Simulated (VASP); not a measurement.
# BaTe (Fm-3m) in VASP: elastic constants with PBEsol

Aim: the elastic constants of BaTe with PBEsol.

All numbers are computed with VASP 6.6.1; they aren't measurements. Logs are shortened: lines on timing, memory, paths and dates and some standing lists are left out, and cuts for length are marked.

## 1. The cell of the first run

The structure is cubic, space group Fm-3m (No. 225). Conventional cell: a = 6.943 Å, b = 6.943 Å, c = 6.943 Å, α = 90.00°, β = 90.00°, γ = 90.00°. Ba (site symmetry m-3m) has 6 Te at 3.47 Å within 4.6 Å. Te (site symmetry m-3m) has 6 Ba at 3.47 Å within 4.6 Å.

## 2. Elastic constants, PBEsol

INCAR

```
SYSTEM = BaTe
ALGO     = Normal         ! electronic algorithm
EDIFF    = 1E-8           ! SCF threshold, eV
ENCUT    = 600            ! plane-wave cutoff, eV
GGA      = PS             ! functional
IBRION   = 6              ! ionic algorithm
ISIF     = 3              ! what is computed and relaxed
ISMEAR   = 0              ! smearing method
LASPH    = .True.         ! aspherical terms in the spheres
LCHARG   = .False.        ! write CHGCAR
LREAL    = .False.        ! projectors in reciprocal space
LWAVE    = .False.        ! write WAVECAR
NELM     = 80             ! most SCF steps
NFREE    = 2            
NSW      = 1              ! ionic steps
POTIM    = 0.015          ! step
PREC     = Accurate       ! precision mode
SIGMA    = 0.01           ! smearing width, eV
```

KPOINTS

```
k-points
0
Gamma
  6 6 6
  0 0 0
```

POSCAR

```
BaTe
1.0
    3.4713714745      3.4713714745      0.0000000000
   -3.4713714745      3.4713714745      0.0000000000
    0.0000000000      3.4713714745      3.4713714745
Ba Te
1 1
Direct
    0.0000000000      0.0000000000      0.0000000000
    0.5000000000      0.5000000000      0.0000000000
```

Potentials or basis: VASP PAW PBE potentials, release 64 (Ba_sv, Te).

Started as:

```
$ cat potpaw_PBE.64/Ba_sv/POTCAR potpaw_PBE.64/Te/POTCAR > POTCAR
$ mpirun -np 1 vasp_std > vasp.out
```

OUTCAR:

```text
SYSTEM = BaTe
   EDIFF = 1E-8
   ENCUT = 600
   GGA = PS
   IBRION = 6
   ISIF = 3
   ISMEAR = 0
   LASPH = .True.
   LREAL = .False.
   NELM = 80
   NFREE = 2
   NSW = 1
   POTIM = 0.015
   PREC = Accurate

 ion  position               nearest neighbor table
   1  0.000  0.000  0.000-   2 3.47   2 3.47   2 3.47   2 3.47   2 3.47   2 3.47
   2  0.500  0.500  0.000-   1 3.47   1 3.47   1 3.47   1 3.47   1 3.47   1 3.47

  LATTYP: Found a face centered cubic cell.
 ALAT       =     6.9427429490

  Lattice vectors:

 A1 = (   0.0000000000,   3.4713714745,   3.4713714745)
 A2 = (   3.4713714745,   0.0000000000,   3.4713714745)
 A3 = (   3.4713714745,   3.4713714745,   0.0000000000)

Analysis of symmetry for initial positions (statically):
=====================================================================
 Subroutine PRICEL returns:
 Original cell was already a primitive cell.

 Routine SETGRP: Setting up the symmetry group for a
 face centered cubic supercell.

 Subroutine GETGRP returns: Found 48 space group operations
 (whereof 48 operations were pure point group operations)
 out of a pool of 48 trial point group operations.

The static configuration has the point symmetry O_h .

Analysis of symmetry for dynamics (positions and initial velocities):
=====================================================================
 Subroutine PRICEL returns:
 Original cell was already a primitive cell.

 Routine SETGRP: Setting up the symmetry group for a
 face centered cubic supercell.

 Subroutine GETGRP returns: Found 48 space group operations
 (whereof 48 operations were pure point group operations)
 out of a pool of 48 trial point group operations.

The dynamic configuration has the point symmetry O_h .

 Subroutine INISYM returns: Found 48 space group operations
[... 683 lines left out ...]
      1     -24.5930      2.00000
      2      -9.9977      2.00000
      3      -9.8246      2.00000
      4      -9.8244      2.00000
      5      -6.9805      2.00000
      6       0.7309      2.00000
      7       1.9329      2.00000
      8       1.9335      2.00000
      9       3.9504      0.00000
     10       6.4820      0.00000
     11       6.4864      0.00000
     12       7.6397      0.00000

 [... further k-points ...]

------------------------ aborting loop because EDIFF is reached ----------------------------------------

  FORCE on cell =-STRESS in cart. coord.  units (eV):
  Direction    XX          YY          ZZ          XY          YZ          ZX
  --------------------------------------------------------------------------------------
  -------------------------------------------------------------------------------------
  Total        0.1976528      0.1934425      0.1934425      0.0000000      0.0000000      0.0000000
  in kB        3.7851256      3.7044957      3.7044957      0.0000000      0.0000000      0.0000000
  external PRESSURE =       3.7313724 kB  Pullay stress =       0.0000000 kB
[... 17 lines left out ...]
  FREE ENERGIE OF THE ION-ELECTRON SYSTEM (eV)
  ---------------------------------------------------
  free  energy   TOTEN  =        -9.1899348311 eV

  energy  without entropy=       -9.1899348311  energy(sigma->0) =       -9.18993483

 INTERNAL STRAIN TENSORS FROM STRAINED CELLS
 ============================================

 INTERNAL STRAIN TENSOR FOR ION    1 for displacements in x,y,z  (eV/Angst):
          X           Y           Z          XY          YZ          ZX
  --------------------------------------------------------------------------------
  x     0.00000    -0.00000     0.00000     0.00000     0.00000    -0.00000
  y     0.00000    -0.00000     0.00000    -0.00000     0.00000     0.00000
  z     0.00000     0.00000     0.00000     0.00000     0.00000     0.00000

 INTERNAL STRAIN TENSORS FROM DISPLACED ATOMS
 ============================================

 INTERNAL STRAIN TENSOR FOR ION    1 for displacements in x,y,z  (eV/Angst):
          X           Y           Z          XY          YZ          ZX
  --------------------------------------------------------------------------------
  x     0.00000     0.00000     0.00000     0.00000     0.00000     0.00000
  y     0.00000     0.00000     0.00000     0.00000     0.00000     0.00000
  z     0.00000     0.00000     0.00000     0.00000     0.00000     0.00000

 INTERNAL STRAIN TENSOR FOR ION    2 for displacements in x,y,z  (eV/Angst):
          X           Y           Z          XY          YZ          ZX
  --------------------------------------------------------------------------------
  x     0.00000     0.00000     0.00000     0.00000     0.00000     0.00000
  y     0.00000     0.00000     0.00000     0.00000     0.00000     0.00000
  z     0.00000     0.00000     0.00000     0.00000     0.00000     0.00000

 Eigenvectors and eigenvalues of the dynamical matrix
 ----------------------------------------------------

   1 f  =    2.926104 THz    18.385254 2PiTHz   97.604327 cm-1    12.101389 meV
             X         Y         Z           dx          dy          dz
      0.000000  0.000000  0.000000     0.693466    0.023584    0.000000
      0.000000  3.471371  0.000000    -0.719687   -0.024476    0.000000
[... 21 lines left out ...]
   6 f/i=    0.000557 THz     0.003499 2PiTHz    0.018577 cm-1     0.002303 meV
             X         Y         Z           dx          dy          dz
      0.000000  0.000000  0.000000    -0.235116    0.639302    0.233583
      0.000000  3.471371  0.000000    -0.226550    0.616011    0.225073

--------------------------------------------------------------------------------------------------------

 ELASTIC MODULI CONTR FROM IONIC RELAXATION (kBar)
 Direction    XX          YY          ZZ          XY          YZ          ZX
 --------------------------------------------------------------------------------
 XX           0.0000      0.0000      0.0000      0.0000      0.0000      0.0000
 YY           0.0000      0.0000      0.0000      0.0000      0.0000      0.0000
 ZZ           0.0000      0.0000      0.0000      0.0000      0.0000      0.0000
 XY           0.0000      0.0000      0.0000      0.0000      0.0000      0.0000
 YZ           0.0000      0.0000      0.0000      0.0000      0.0000      0.0000
 ZX           0.0000      0.0000      0.0000      0.0000      0.0000      0.0000
 --------------------------------------------------------------------------------

 TOTAL ELASTIC MODULI (kBar)
 Direction    XX          YY          ZZ          XY          YZ          ZX
 --------------------------------------------------------------------------------
 XX         822.6756     85.2874     85.2874     -0.0000      0.0000     -0.0000
 YY          85.2874    822.6756     85.2874     -0.0000      0.0000      0.0000
 ZZ          85.2874     85.2874    822.6756      0.0000      0.0000     -0.0000
 XY          -0.0000     -0.0000      0.0000    109.9614      0.0000      0.0000
 YZ           0.0000      0.0000      0.0000      0.0000    109.9614      0.0000
 ZX          -0.0000      0.0000     -0.0000      0.0000      0.0000    109.9614
 --------------------------------------------------------------------------------
```

Wall time 19 min (1 thread of Oxide Virtual Turin-like, shared host); peak memory 0.32 GiB.

Results:

* Elastic constants C11, C12, C44: 83, 9, 11 GPa
* Voigt bulk modulus: 33 GPa
* Highest phonon frequency at Γ, LO-TO splitting left out: 98 cm⁻¹

Phonon frequencies in cm⁻¹ (negative: imaginary):
```csv
q point,frequencies
"(0.000, 0.000, 0.000)",0 0 0 98 98 98
```

Elastic tensor in Voigt notation (GPa, in the Cartesian axes of the cell as first typed):
```
83  9  9  0  0  0
 9 83  9  0  0  0
 9  9 83  0  0  0
 0  0  0 11  0  0
 0  0  0  0 11  0
 0  0  0  0  0 11
```

Clamped-ion elastic tensor (GPa):
```
83  9  9  0  0  0
 9 83  9  0  0  0
 9  9 83  0  0  0
 0  0  0 11  0  0
 0  0  0  0 11  0
 0  0  0  0  0 11
```

Note on the elastic constants: the cell is under a pressure of 0.37 GPa, the mean of the first three numbers on OUTCAR's first "in kB" line. That line isn't among those quoted here. By the convention of its IBRION = 6 tables, VASP leaves the pressure out of the nine constants of the upper-left block (C11, C12, …, C33). The slopes of stress against strain, which give the moduli and decide stability, include it. So 0.37 GPa was added to those nine, and the others, such as C44, are unchanged. That makes C11 83 GPa in place of 82. The table in the OUTCAR excerpt is as VASP printed it.

Caveat: the PAW data sets were made with another functional, which shifts forces and pressure a little; spin-orbit coupling is left out, which moves the levels of the heavy elements.
